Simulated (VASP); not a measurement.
Input of a VASP 6.6.1 run:

The input INCAR:

```
PREC = Accurate
ENCUT = 600
EDIFF = 1E-6
ISMEAR = 0
SIGMA = 0.1
LREAL = F
LASPH = T
NELM = 100
ALGO = Normal
ISIF = 3
LWAVE = F
LCHARG = F
GGA = PE
IBRION = 2
NSW = 90
EDIFFG = -0.04
```

KPOINTS

```
regular mesh
0
Gamma
  6 6 6
```

The input POSCAR:

```
W3C2
1.0
    2.7325433599      1.5776346444      4.9736392628
   -2.7325433599      1.5776346444      4.9736392628
    0.0000000000     -3.1552692889      4.9736392628
W C
6 4
Direct
    0.0562500000      0.4437500000      0.7500000000
    0.7500000000      0.0562500000      0.4437500000
    0.4437500000      0.7500000000      0.0562500000
    0.9437500000      0.5562500000      0.2500000000
    0.2500000000      0.9437500000      0.5562500000
    0.5562500000      0.2500000000      0.9437500000
    0.8521800000      0.8521800000      0.8521800000
    0.6478200000      0.6478200000      0.6478200000
    0.1478200000      0.1478200000      0.1478200000
    0.3521800000      0.3521800000      0.3521800000
```

Potentials or basis: VASP PAW PBE potentials, release 64 (W_sv, C).

Run with:

```console
$ cat potpaw_PBE.64/W_sv/POTCAR potpaw_PBE.64/C/POTCAR > POTCAR
$ mpirun -np 1 vasp_std > vasp.out
```

Q: What does it give for the relaxed cell?

A: a = 5.941 Å, b = 5.941 Å, c = 5.941 Å, α = 51.53°, β = 51.53°, γ = 51.53°.

Q: What does it give for the space group after relaxing (to 0.1 Å)?

A: R-3c (No. 167).

Q: Estimate the band gap on the k mesh.

A: Zero (bands 50 and 51 overlap by 0.74 eV).

Forces in eV/Å, atoms in the order of the input:
```
W   -0.032  0.000  0.000
W    0.016 -0.028  0.000
W    0.016  0.028  0.000
W    0.032  0.000  0.000
W   -0.016  0.028  0.000
W   -0.016 -0.028  0.000
C    0.000  0.000  0.018
C    0.000  0.000 -0.018
C    0.000  0.000 -0.018
C    0.000  0.000  0.018
```

Caveat: spin-orbit coupling is left out, which moves the levels of the heavy elements.

Cost: the PBE cell relaxation behind this (10 atoms in its input) needed 66 min (wall time) on one MPI rank of Intel Xeon 6975P-C (Granite Rapids). The host was shared with other jobs.
